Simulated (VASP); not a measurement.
Wanted: the native input for a VASP 6.6.1 run.

| Property | Result |
| --- | --- |
| Task | single point |
| Functional | PBE |
| Potentials or basis | VASP PAW PBE potentials, release 64 (Ta_pv, W_sv, N) |
| Cutoff | 600 eV |
| k mesh | 4 × 4 × 3 |
| Occupations | gaussian, width 0.15 eV |
| Spin | no spin polarisation |
| Dipole correction | no |
| Further INCAR settings | ALGO = Normal; EDIFF = 1e-06; NBANDS = 38 |

The structure of TaW2N4 lies in POSCAR:

```
TaW2N4
1.0
    5.6202247526     -1.4978789839      0.1878691524
    5.6202247526      1.4978789839      0.1878691524
   -2.1960303913      0.0000000000      4.6190727695
Ta W N
1 2 4
Direct
    0.0000000000      0.0000000000      0.0000000000
    0.7285954586      0.7285954586      0.6909078684
    0.2714045414      0.2714045414      0.3090921316
    0.1134162441      0.1134162441      0.4395582251
    0.8865837559      0.8865837559      0.5604417749
    0.3630795581      0.3630795581      0.0077648820
    0.6369204419      0.6369204419      0.9922351180
```

This cell differs from its parent crystal: atoms taken out.

One way to write it, as run:

INCAR

```
PREC = Accurate
ENCUT = 600
EDIFF = 1E-6
ISMEAR = 0
SIGMA = 0.15
LREAL = F
LASPH = T
NELM = 120
ALGO = Normal
ISIF = 2
LWAVE = F
LCHARG = F
GGA = PE
NBANDS = 38
GGA_COMPAT = F
```

KPOINTS

```
regular mesh
0
Gamma
  4 4 3
```

Potentials or basis: VASP PAW PBE potentials, release 64 (Ta_pv, W_sv, N).

Command:

```console
$ cat potpaw_PBE.64/Ta_pv/POTCAR potpaw_PBE.64/W_sv/POTCAR potpaw_PBE.64/N/POTCAR > POTCAR
$ mpirun -np 1 vasp_std > vasp.out
```

It gave:

```yaml
Pressure: 0.6 GPa
Largest_force: 0.106 eV/Å
Band_gap_on_the_k_mesh: zero (an odd number of electrons rules out a gap without spin polarisation)
```

Caveat: the k points lie up to 0.55 Å⁻¹ apart, too coarse for converged energies and pressures of a metal; the cell differs from its parent crystal (atoms taken out); spin-orbit coupling is left out, which moves the levels of the heavy elements; an odd number of electrons without spin polarisation forces a metal; a magnetic or distorted state may lie lower.

It took 110 s on 1 thread of Intel(R) Xeon(R) Processor (Emerald Rapids) (shared host), peak memory 0.33 GiB.
